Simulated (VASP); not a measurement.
# TiSi16 (a cell with a defect) in VASP: relaxation of the atoms with PBE

Aim: the relaxation of the atoms of TiSi16 (a cell with a defect) with PBE.

All numbers are computed with VASP 6.6.1; they aren't measurements. Logs are shortened: lines on timing, memory, paths and dates and some standing lists are left out, and cuts for length are marked.

### 1 The cell of the first run

The cell holds a defect, 17 atoms: a = 7.679 Å, b = 7.679 Å, c = 7.679 Å, α = 60.00°, β = 60.00°, γ = 60.00°.

### 2 Relaxation of the atoms, PBE

INCAR reads:

```
ALGO = Normal
EDIFF = 1E-6
EDIFFG = -0.08
ENCUT = 520
GGA = PE
IBRION = 2
ISIF = 2
ISMEAR = -1
LASPH = T
LCHARG = F
LREAL = Auto
LWAVE = F
NELM = 80
NSW = 45
PREC = Accurate
SIGMA = 0.05
```

KPOINTS reads:

```
k-points
0
Gamma
  2 2 2
```

POSCAR reads:

```
TiSi16
1.0
    0.0000000000      5.4300000000      5.4300000000
    5.4300000000      0.0000000000      5.4300000000
    5.4300000000      5.4300000000      0.0000000000
Si Ti
16 1
Direct
    0.0000000000      0.0000000000      0.0000000000
    0.1250000000      0.1250000000      0.1250000000
    0.0000000000      0.0000000000      0.5000000000
    0.1250000000      0.1250000000      0.6250000000
    0.0000000000      0.5000000000      0.0000000000
    0.1250000000      0.6250000000      0.1250000000
    0.0000000000      0.5000000000      0.5000000000
    0.1250000000      0.6250000000      0.6250000000
    0.5000000000      0.0000000000      0.0000000000
    0.6250000000      0.1250000000      0.1250000000
    0.5000000000      0.0000000000      0.5000000000
    0.6250000000      0.1250000000      0.6250000000
    0.5000000000      0.5000000000      0.0000000000
    0.6250000000      0.6250000000      0.1250000000
    0.5000000000      0.5000000000      0.5000000000
    0.6250000000      0.6250000000      0.6250000000
    0.7421886000      0.2538120000      0.7484428000
```

Potentials or basis: VASP PAW PBE potentials, release 64 (Si, Ti_sv).

Started as:

```console
$ cat potpaw_PBE.64/Si/POTCAR potpaw_PBE.64/Ti_sv/POTCAR > POTCAR
$ mpirun -np 1 vasp_std > vasp.out
```

OUTCAR:

```text
EDIFF = 1E-6
   EDIFFG = -0.08
   ENCUT = 520
   GGA = PE
   IBRION = 2
   ISIF = 2
   ISMEAR = -1
   LASPH = T
   LREAL = Auto
   NELM = 80
   NSW = 45
   PREC = Accurate

 ion  position               nearest neighbor table
   1  0.000  0.000  0.000-   2 2.35   4 2.35   6 2.35  10 2.35  17 2.77
   2  0.125  0.125  0.125-   1 2.35   3 2.35   5 2.35   9 2.35
   3  0.000  0.000  0.500-   2 2.35   4 2.35   8 2.35  12 2.35  17 2.73
   4  0.125  0.125  0.625-   1 2.35   3 2.35   7 2.35  11 2.35  17 2.40
   5  0.000  0.500  0.000-   2 2.35   6 2.35   8 2.35  14 2.35
   6  0.125  0.625  0.125-   1 2.35   5 2.35   7 2.35  13 2.35
   7  0.000  0.500  0.500-   4 2.35   6 2.35   8 2.35  16 2.35  17 2.74
   8  0.125  0.625  0.625-   3 2.35   5 2.35   7 2.35  15 2.35
   9  0.500  0.000  0.000-   2 2.35  10 2.35  12 2.35  14 2.35  17 2.69
  10  0.625  0.125  0.125-   1 2.35   9 2.35  11 2.35  13 2.35  17 2.36
  11  0.500  0.000  0.500-   4 2.35  10 2.35  12 2.35  16 2.35
  12  0.625  0.125  0.625-  17 2.32   9 2.35  11 2.35  15 2.35   3 2.35
  13  0.500  0.500  0.000-   6 2.35  10 2.35  14 2.35  16 2.35  17 2.70
  14  0.625  0.625  0.125-   5 2.35   9 2.35  13 2.35  15 2.35
  15  0.500  0.500  0.500-   8 2.35  12 2.35  14 2.35  16 2.35  17 2.66
  16  0.625  0.625  0.625-  17 2.33  11 2.35  13 2.35  15 2.35   7 2.35
  17  0.742  0.254  0.748-  12 2.32  16 2.33  10 2.36   4 2.40  15 2.66   9 2.69  13 2.70   3 2.73
                             7 2.74   1 2.77

  LATTYP: Found a face centered cubic cell.
 ALAT       =    10.8600000000

  Lattice vectors:

 A1 = (   0.0000000000,   5.4300000000,   5.4300000000)
 A2 = (   5.4300000000,   0.0000000000,   5.4300000000)
 A3 = (   5.4300000000,   5.4300000000,   0.0000000000)

Analysis of symmetry for initial positions (statically):
=====================================================================
 Subroutine PRICEL returns:
 Original cell was already a primitive cell.

 Routine SETGRP: Setting up the symmetry group for a
 face centered cubic supercell.

 Subroutine GETGRP returns: Found  1 space group operations
 (whereof  1 operations were pure point group operations)
 out of a pool of 48 trial point group operations.

The static configuration has the point symmetry C_1 .

Analysis of symmetry for dynamics (positions and initial velocities):
=====================================================================
 Subroutine PRICEL returns:
 Original cell was already a primitive cell.

 Routine SETGRP: Setting up the symmetry group for a
 face centered cubic supercell.

 Subroutine GETGRP returns: Found  1 space group operations
 (whereof  1 operations were pure point group operations)
 out of a pool of 48 trial point group operations.

The dynamic configuration has the point symmetry C_1 .

 Subroutine INISYM returns: Found  1 space group operations
 (whereof  1 operations are pure point group operations),
 and found     1 'primitive' translations

----------------------------------------------------------------------------------------

                                     Primitive cell

  volume of cell :     320.2060

  direct lattice vectors                    reciprocal lattice vectors
     0.000000000  5.430000000  5.430000000    -0.092081031  0.092081031  0.092081031
     5.430000000  0.000000000  5.430000000     0.092081031 -0.092081031  0.092081031
     5.430000000  5.430000000  0.000000000     0.092081031  0.092081031 -0.092081031

  length of vectors
     7.679179644  7.679179644  7.679179644     0.159489025  0.159489025  0.159489025

  position of ions in fractional coordinates (direct lattice)
     0.000000000  0.000000000  0.000000000
     0.125000000  0.125000000  0.125000000
     0.000000000  0.000000000  0.500000000
     0.125000000  0.125000000  0.625000000
     0.000000000  0.500000000  0.000000000
     0.125000000  0.625000000  0.125000000
[... 9 lines left out ...]
     0.625000000  0.625000000  0.625000000
     0.742188600  0.253812000  0.748442800

  ion indices of the primitive-cell ions
   primitive index   ion index
                 1           1
                 2           2
                 3           3
                 4           4
                 5           5
                 6           6
[... 9 lines left out ...]
                16          16
                17          17

----------------------------------------------------------------------------------------

 KPOINTS: k-points

Automatic generation of k-mesh.
 Grid dimensions read from file:
 generate k-points for:    2    2    2

 Generating k-lattice:

  Cartesian coordinates                     Fractional coordinates (reciprocal lattice)
    -0.046040516  0.046040516  0.046040516     0.500000000  0.000000000  0.000000000
     0.046040516 -0.046040516  0.046040516     0.000000000  0.500000000  0.000000000
     0.046040516  0.046040516 -0.046040516     0.000000000  0.000000000  0.500000000

  Length of vectors
     0.079744512  0.079744512  0.079744512

  Shift w.r.t. Gamma in fractional coordinates (k-lattice)
     0.000000000  0.000000000  0.000000000

 Subroutine IBZKPT returns following result:
 ===========================================

 Found      8 irreducible k-points:

 Following reciprocal coordinates:
            Coordinates               Weight
  0.000000  0.000000  0.000000      1.000000
  0.500000  0.000000  0.000000      1.000000
  0.000000  0.500000  0.000000      1.000000
  0.000000  0.000000  0.500000      1.000000
  0.500000  0.500000  0.500000      1.000000
  0.500000  0.500000  0.000000      1.000000
  0.000000  0.500000  0.500000      1.000000
  0.500000  0.000000  0.500000      1.000000
   k-points           NKPTS =      8   k-points in BZ     NKDIM =      8   number of bands    NBANDS=     47
   number of dos      NEDOS =    301   number of ions     NIONS =     17
   total plane-waves  NPLWV = 216000
   dimension x,y,z NGX =    60 NGY =   60 NGZ =   60
   dimension x,y,z NGXF=   120 NGYF=  120 NGZF=  120
   ions per type =              16   1
   NGX,Y,Z   is equivalent  to a cutoff of  12.99, 12.99, 12.99 a.u.
   NGXF,Y,Z  is equivalent  to a cutoff of  25.98, 25.98, 25.98 a.u.
 SYSTEM =  unknown system
   PREC   = accura    normal or accurate (medium, high low for compatibility)
   ISTART =      0    job   : 0-new  1-cont  2-samecut
   ICHARG =      2    charge: 1-file 2-atom 10-const
   ISPIN  =      1    spin polarized calculation?
   LNONCOLLINEAR =      F non collinear calculations
   LSORBIT =      F    spin-orbit coupling
   LASPH  =      T    aspherical Exc in radial PAW
   ENCUT  =  520.0 eV  38.22 Ry    6.18 a.u.  14.28 14.28 14.28*2*pi/ulx,y,z
   NELM   =     80;   NELMIN=  2; NELMDL= -5     # of ELM steps
   EDIFF  = 0.1E-05   stopping-criterion for ELM
   LREAL  =      T    real-space projection
   EDIFFG = -.8E-01   stopping-criterion for IOM
   NSW    =     45    number of steps for IOM
   IBRION =      2    ionic relax: 0-MD 1-quasi-New 2-CG
   NFREE  =      1    steps in history (QN), initial steepest desc. (CG)
   ISIF   =      2    stress and relaxation
   ISYM   =      2    0-nonsym 1-usesym 2-fastsym
   POTIM  = 0.5000    time-step for ionic-motion
   TEBEG  =    0.0;   TEEND  =   0.0 temperature during run
   PSTRESS=    0.0 pullay stress
   NELECT =      76.0000    total number of electrons
   NUPDOWN=      -1.0000    fix difference up-down
   EMIN   =  10.00;   EMAX   =-10.00  energy-range for DOS
   EFERMI =   0.00;   METHOD = LEGACY
   ISMEAR =    -1;   SIGMA  =   0.05  broadening in eV -4-tet -1-fermi 0-gaus
   EFERMI_NEDOS =   21; number of points for ismear=-14 and -15
   IALGO  =     38    algorithm
   IMIX   =      4    mixing-type and parameters
     AMIX     =   0.40;   BMIX     =  1.00
     AMIX_MAG =   1.60;   BMIX_MAG =  1.00
  volume/ion in A,a.u.               =      18.84       127.11
  Fermi-wavevector in a.u.,A,eV,Ry     =   1.013607  1.915439 13.978610  1.027399
  Thomas-Fermi vector in A             =   2.146786
   LORBIT       =      0    0 simple, 1 ext, 2 COOP (PROOUT), +10 PAW based schemes
   GGA     = PE    functional components
   LHFCALC =     F    Hartree Fock is set to
   AEXX    =    0.0000 exact exchange contribution
   IVDW    =     0    specifies the selected vdW correction
   LEPSILON=     F    determine dielectric tensor
   LRPA    =     F    only Hartree local field effects (RPA)
 conjugate gradient relaxation of ions
 non-spin polarized calculation
  energy-cutoff  :      520.00
  volume of cell :      320.21
 maximum number of plane-waves:      8646
 NGX is ok and might be reduce to    60

--------------------------------------- Ionic step        1  -------------------------------------------

 number of electron      76.0000004 magnetization

 Free energy of the ion-electron system (eV)
  ---------------------------------------------------
  ext. energy  EPLUGINS =         0.00000000
  ---------------------------------------------------
  free energy    TOTEN  =       -91.88255346 eV

  energy without entropy =      -91.76501493  energy(sigma->0) =      -91.82378420

------------------------ aborting loop because EDIFF is reached ----------------------------------------

  FORCE on cell =-STRESS in cart. coord.  units (eV):
  Direction    XX          YY          ZZ          XY          YZ          ZX
  --------------------------------------------------------------------------------------
  -------------------------------------------------------------------------------------
  Total        9.8891950      9.8887603      9.8850272      0.2546487     -0.1376842      0.6060600
  in kB       49.4814070     49.4792320     49.4605528      1.2741559     -0.6889141      3.0324712
  external PRESSURE =      49.4737306 kB  Pullay stress =       0.0000000 kB
[... 240 lines left out ...]
  energy  without entropy=      -92.1650091193  energy(sigma->0) =      -92.21333764

--------------------------------------- Ionic step        6  -------------------------------------------

 number of electron      75.9999998 magnetization

 Free energy of the ion-electron system (eV)
  ---------------------------------------------------
  ext. energy  EPLUGINS =         0.00000000
  ---------------------------------------------------
  free energy    TOTEN  =       -92.26338538 eV

  energy without entropy =      -92.16574658  energy(sigma->0) =      -92.21456598

 E-fermi :   6.9248     XC(G=0):  -9.7505

 val. band max:        6.8974025034   @ k =   0.5000   0.0000   0.5000
 cond. band min:       6.9627819877   @ k =   0.0000   0.0000   0.5000
 fundamental gap:      0.0653794843
 Fermi energy:         6.9248427615

 k-point     1 :       0.0000    0.0000    0.0000
  band No.  band energies     occupation
      1     -49.8519      2.00000
      2     -26.2278      2.00000
      3     -26.2266      2.00000
      4     -26.2243      2.00000
      5      -5.7207      2.00000
      6      -3.5145      2.00000
[... 433 lines left out ...]
  FREE ENERGIE OF THE ION-ELECTRON SYSTEM (eV)
  ---------------------------------------------------
  free  energy   TOTEN  =       -92.2633853841 eV

  energy  without entropy=      -92.1657465806  energy(sigma->0) =      -92.21456598

 reached required accuracy - stopping structural energy minimisation
```

Run time: 14 min. Hardware: 1 thread of Intel Xeon Platinum 8488C (Sapphire Rapids), shared host; peak memory 0.55 GiB.

What came out:

| Item | Value |
| --- | --- |
| Free energy | -92.2634 eV |
| Energy gained by relaxing | 22.4 meV/atom |
| Ionic steps | 6 |
| Pressure after relaxing | 4.0 GPa |
| Largest force after relaxing | 0.048 eV/Å |
| Band gap on the k mesh | zero (bands 38 and 39 overlap by 0.43 eV) |

Forces on the atoms (eV/Å):
```
Si   0.005  0.015 -0.006
Si   0.002  0.001  0.005
Si  -0.013 -0.011 -0.010
Si   0.007 -0.014 -0.009
Si   0.000 -0.003 -0.001
Si  -0.005  0.000 -0.002
Si   0.008 -0.010  0.012
Si  -0.001  0.006  0.002
Si  -0.004 -0.007 -0.012
Si  -0.003 -0.015  0.001
Si  -0.004  0.020  0.006
Si   0.008 -0.004  0.001
Si   0.012 -0.006  0.002
Si   0.002  0.002 -0.001
Si   0.000 -0.008 -0.003
Si   0.000 -0.007 -0.006
Ti  -0.013  0.040  0.021
```

Step by step:
| step | energy change (eV) | largest force (eV/Å) | pressure (GPa) |
| --- | --- | --- | --- |
| 1 | 0.0000 | 2.0272 | 4.95 |
| 2 | -0.3680 | 0.4687 | 4.00 |
| 3 | -0.3697 | 0.3049 | 4.03 |
| 4 | -0.3787 | 0.2077 | 4.02 |
| 5 | -0.3791 | 0.1257 | 4.02 |
| 6 | -0.3808 | 0.0476 | 4.03 |

Final structure:
```cif
data_structure
_symmetry_space_group_name_H-M 'P 1'
_symmetry_Int_Tables_number 1
_cell_length_a 7.6792
_cell_length_b 7.6792
_cell_length_c 7.6792
_cell_angle_alpha 60.000
_cell_angle_beta 60.000
_cell_angle_gamma 60.000
_cell_volume 320.21
loop_
_atom_site_label
_atom_site_type_symbol
_atom_site_fract_x
_atom_site_fract_y
_atom_site_fract_z
_atom_site_occupancy
Si1 Si 0.00301 0.99676 0.00343 1
Si2 Si 0.12329 0.12926 0.12358 1
Si3 Si 0.00293 0.99666 0.49656 1
Si4 Si 0.13567 0.12147 0.62135 1
Si5 Si 0.00008 0.49996 0.00001 1
Si6 Si 0.12333 0.62382 0.12360 1
Si7 Si 0.00295 0.50375 0.49658 1
Si8 Si 0.12318 0.62372 0.62930 1
Si9 Si 0.49633 0.99654 0.00332 1
Si10 Si 0.62095 0.12117 0.13666 1
Si11 Si 0.49854 0.00072 0.49968 1
Si12 Si 0.62065 0.12084 0.62075 1
Si13 Si 0.49636 0.50371 0.00333 1
Si14 Si 0.62938 0.62360 0.12335 1
Si15 Si 0.49623 0.50366 0.49633 1
Si16 Si 0.62073 0.63747 0.62084 1
Ti1 Ti 0.74857 0.25069 0.74978 1
```

Levels at points of the mesh, in eV from the Fermi level:
```tsv
k point	band 34	band 35	band 36	band 37	band 38	band 39	band 40	band 41
(0.00, 0.00, 0.00)	-0.99	-0.98	-0.98	-0.40	-0.40	-0.39	-0.09	-0.09
(0.50, 0.00, 0.00)	-1.97	-1.36	-1.36	-0.27	0.04	0.04	0.46	0.46
(0.00, 0.50, 0.00)	-1.96	-1.36	-1.36	-0.27	0.04	0.05	0.45	0.45
(0.00, 0.00, 0.50)	-1.96	-1.36	-1.36	-0.27	0.04	0.05	0.45	0.46
(0.50, 0.50, 0.50)	-1.97	-1.36	-1.36	-0.27	0.04	0.05	0.45	0.45
(0.50, 0.50, 0.00)	-2.00	-2.00	-1.87	-0.69	-0.03	0.58	0.59	1.12
(0.00, 0.50, 0.50)	-2.00	-2.00	-1.87	-0.69	-0.03	0.58	0.58	1.12
(0.50, 0.00, 0.50)	-2.00	-2.00	-1.87	-0.69	-0.03	0.58	0.59	1.12
```

Caveat: the k points lie up to 0.50 Å⁻¹ apart; the relaxation stopped at a loose force limit of 0.08 eV/Å, so its end isn't a converged minimum.

The gap in the log of VASP goes by the Fermi energy; the results here count the filled bands.